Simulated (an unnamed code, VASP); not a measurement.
# AlN: VASP beside the unnamed code

```
Al N
1.0
     0.00000    2.01887    2.01887
     1.95830    0.00000    2.01887
     1.95830    2.01887    0.00000
Al N
1 1
Direct
  0.00000 0.00000 0.00000
  0.50000 0.50000 0.50000
```

Change from the starting cell: uniaxial_x strain -3.0%.

Alike in both runs: task single point; functional HSE06; k mesh 8 × 8 × 8; no spin polarisation.

```csv
,VASP,unnamed code
version,VASP 6.6.1,unnamed code
potentials or method,"VASP PAW PBE potentials, release 64 (Al, N)","plane waves, PAW"
plane-wave cutoff (eV),520,420
occupations,"gaussian, width 0.01 eV",fixed
valence electrons in the cell,8,8
```

The unnamed code gave:

* gap on the k mesh at the Fermi level (eV): 6.14
* pressure (GPa): 7.9
* traceless stress, the component that is largest in VASP (GPa): 7.36

Estimate VASP's values.

gap on the k mesh at the Fermi level (eV): 6.06; pressure (GPa): 8.0; traceless stress, the component that is largest in VASP (GPa): 7.31.

The unnamed code's warnings: stress exchange threshold loose, stress scf threshold loose.
